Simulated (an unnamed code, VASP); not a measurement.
**One calculation of MgCd3Se3, two programs**

```
Mg Cd Se
1.0
     6.25815    0.00000    0.00000
    -3.12908    5.41972    0.00000
     0.00000    0.00000    5.54899
Mg Cd Se
1 3 3
Direct
  0.00000 0.00000 0.50000
  0.00000 0.00000 0.00000
  0.66667 0.33333 0.00000
  0.33333 0.66667 0.50000
  0.48905 0.51095 0.00000
  0.48905 0.97810 0.00000
  0.02190 0.51095 0.00000
```

Alike in both runs: task relaxation of cell and atoms; functional PBE; k mesh 3 × 3 × 3; occupations gaussian, width 0.2 eV; no spin polarisation.

```csv
,VASP,unnamed code
version,VASP 6.6.1,unnamed code
potentials or method,"VASP PAW PBE potentials, release 64 (Mg, Cd, Se), cutoff 600 eV","scalar-relativistic, plane waves, PAW"
valence electrons in the cell,56,118
```

|  | VASP | unnamed code | unnamed code less VASP |
| --- | --- | --- | --- |
| gap on the k mesh at the Fermi level, each at its own relaxed structure (eV) | none | none | - |
| relaxed volume (Å³/atom) | 35.13 | 34.63 | -0.503 |
| relaxed cell length with the largest relative difference (Å) | 7.394 | 7.346 | -0.0484 |

A gap of «none» marks a metal or a gap that the smearing closes. VASP's potentials hold 56 valence electrons a cell and the unnamed code's 118, so a difference there can come from the potentials and not from the codes.

The k mesh is coarse, so the values compare programs but aren't converged. Noted on VASP's run: the volume moved by over 15 %.

Run times:

- unnamed code: 79 s of wall time on 1 thread of an Intel Xeon Platinum 8259CL (Skylake/Cascade Lake), started by `dft run input.yaml --threads 1 --pin off --max-ram 2560MiB --backend cpu --events-out ev --progress --plain --runs-dir out`.

Each time is that of a single run on a host shared with other jobs, which can slow it. The unnamed code's time covers its whole relaxation, of 10 steps. The unnamed code was a development build. These times show the scale of the cost.
